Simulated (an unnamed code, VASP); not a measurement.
## GaSb2: VASP beside the unnamed code

```
CELL_PARAMETERS angstrom
6.52195 0.00000 0.00000
0.00000 6.52195 0.00000
0.00000 0.00000 4.17060
ATOMIC_POSITIONS crystal
Ga 0.00000 0.00000 0.00000
Ga 0.50000 0.50000 0.50000
Sb 0.30414 0.30414 0.00000
Sb 0.19586 0.80414 0.50000
Sb 0.69586 0.69586 0.00000
Sb 0.80414 0.19586 0.50000
```

Alike in both runs: functional PBE; k mesh 4 × 4 × 4; occupations gaussian, width 0.1 eV; no spin polarisation.

The unnamed code relaxed the structure, and its values are those at the end. VASP's run is a single point on that final structure, the one shown.

|  | VASP | unnamed code |
| --- | --- | --- |
| version | VASP 6.6.1 | unnamed code |
| potentials or method | VASP PAW PBE potentials, release 64 (Ga_d, Sb) | scalar-relativistic, plane waves, PAW |
| plane-wave cutoff (eV) | 520 | 420 |
| valence electrons in the cell | 46 | 86 |

The unnamed code gave:

| Item | Value |
| --- | --- |
| gap on the k mesh at the Fermi level (eV) | none |
| pressure (GPa) | -0.1 |
| rms of the force components (eV/Å) | 0.015 |

Task: What did VASP give for the same quantities?

Result: gap on the k mesh at the Fermi level (eV): none; pressure (GPa): -0.1; rms of the force components (eV/Å): 0.013.

A gap of «none» marks a metal or a gap that the smearing closes. VASP's potentials hold 46 valence electrons a cell and the unnamed code's 86, so a difference there can come from the potentials and not from the codes.

The k mesh is coarse, so the values compare programs but aren't converged. Spin-orbit coupling is off throughout.

How long it took:

- unnamed code: 23 s of wall time on 1 thread of an Intel Xeon 6975P-C (Granite Rapids), started by `dft run input.yaml --threads 1 --pin off --max-ram 2560MiB --backend cpu --events-out ev --progress --plain --runs-dir out`.

Each time is that of a single run on a shared host, so it is rough. The unnamed code's time covers its whole relaxation, of 4 steps. The unnamed code was a development build.
